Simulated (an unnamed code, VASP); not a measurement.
## Mg5CdSe6: VASP beside the unnamed code

The input INCAR:

```
ALGO = Normal
EDIFF = 1E-6
EDIFFG = -0.025
ENCUT = 600
GGA = PE
IBRION = 2
ISIF = 3
ISMEAR = 0
LASPH = T
LCHARG = F
LREAL = F
LWAVE = F
NELM = 80
NSW = 80
PREC = Accurate
SIGMA = 0.1
```

KPOINTS

```
k-points
0
Gamma
  4 4 1
```

POSCAR

```
Mg5CdSe6
1.0
    4.3515172672     -0.0261768770     -0.0361030993
   -0.0261768770      4.1827375720     -0.0883654133
   -0.1524198105     -0.3730604802     17.7946583171
Mg Cd Se
5 1 6
Direct
    0.0207884217      0.0714272797      0.6683827165
    0.5287570816      0.4486395708      0.8344784892
    0.5097874379      0.5510442226      0.1759330513
    0.0125178356     -0.0389103677      0.3363405843
    0.4780117147      0.4731553674      0.4891655006
   -0.0374875287     -0.0339247879     -0.0071653768
    0.5893374496      0.0183078374      0.7388411333
   -0.0762819590      0.4821624349      0.9023555041
    0.4899828188      0.0093514972      0.0935018020
    0.0212378327      0.5022536930      0.2444741308
    0.4767813642     -0.0050002045      0.4337142055
   -0.0134324692      0.5214934570      0.5899782592
```

Input for the unnamed code:

```yaml
crystal:
  lattice:
    - [4.3515172672, -0.026176877, -0.0361030993]
    - [-0.026176877, 4.182737572, -0.0883654133]
    - [-0.1524198105, -0.3730604802, 17.7946583171]
  atoms:
    - { symbol: Mg, position: [0.0207884217, 0.0714272797, 0.6683827165] }
    - { symbol: Mg, position: [0.5287570816, 0.4486395708, 0.8344784892] }
    - { symbol: Mg, position: [0.5097874379, 0.5510442226, 0.1759330513] }
    - { symbol: Mg, position: [0.0125178356, -0.0389103677, 0.3363405843] }
    - { symbol: Mg, position: [0.4780117147, 0.4731553674, 0.4891655006] }
    - { symbol: Cd, position: [-0.0374875287, -0.0339247879, -0.0071653768] }
    - { symbol: Se, position: [0.5893374496, 0.0183078374, 0.7388411333] }
    - { symbol: Se, position: [-0.076281959, 0.4821624349, 0.9023555041] }
    - { symbol: Se, position: [0.4899828188, 0.0093514972, 0.093501802] }
    - { symbol: Se, position: [0.0212378327, 0.502253693, 0.2444741308] }
    - { symbol: Se, position: [0.4767813642, -0.0050002045, 0.4337142055] }
    - { symbol: Se, position: [-0.0134324692, 0.521493457, 0.5899782592] }
basis:
  ecutwfc: 420
kpoints:
  mp_grid: { grid: [4, 4, 1] }
hamiltonian:
  xc: pbe
scf:
  occupations: { method: gaussian, width: 0.1 }
  lower_state_search: "off"
output:
  forces: true
  stress: true
  eigenvalues: true
relax:
  adjacent_minimum: "off"
  f_tol: 0.025
  max_steps: 60
  cell: { stress_tol: 0.25 }
```

Change from the starting cell: cell x1, atoms moved at random (sigma 0.15 Å) and cell strained at random (1.5 %), then relaxed without symmetry.

Alike in both runs: task relaxation of cell and atoms; functional PBE; k mesh 4 × 4 × 1; occupations gaussian, width 0.1 eV; no spin polarisation.

|  | VASP | unnamed code |
| --- | --- | --- |
| version | VASP 6.6.1 | unnamed code |
| potentials or method | VASP PAW PBE potentials, release 64 (Mg, Cd, Se) | scalar-relativistic, plane waves, PAW |
| plane-wave cutoff (eV) | 600 | 420 |
| valence electrons in the cell | 58 | 166 |

VASP gave:

```
gap on the k mesh at the Fermi level, each at its own relaxed structure (eV)  : 1.99
relaxed volume (Å³/atom)                                                      : 27.40
relaxed length of the cell vector where the two differ most in proportion (Å) : 4.278
```

Task: Which values does the unnamed code return?

Result: gap on the k mesh at the Fermi level, each at its own relaxed structure (eV): 1.99; relaxed volume (Å³/atom): 27.42; relaxed length of the cell vector where the two differ most in proportion (Å): 4.282.

VASP's potentials hold 58 valence electrons a cell and the unnamed code's 166, so a difference there can come from the potentials and not from the codes.

Run times:

|  | VASP | unnamed code |
| --- | --- | --- |
| wall time | not given | 47 s |
| run on | 1 core | 4 threads |
| processor | Intel Xeon Platinum 8559C (Emerald Rapids) | Arm Neoverse V1 |
| launch command | `mpirun -np 1 vasp_std > vasp.out` | `dft run input.yaml --threads 4 --pin off --max-ram 8192MiB --backend cpu --events-out ev --progress --plain --runs-dir out` |

Each time is that of a single run on a host shared with other jobs, which can slow it. The unnamed code's time covers its whole relaxation, of 5 steps. The unnamed code was a development build. These times show the scale of the cost.
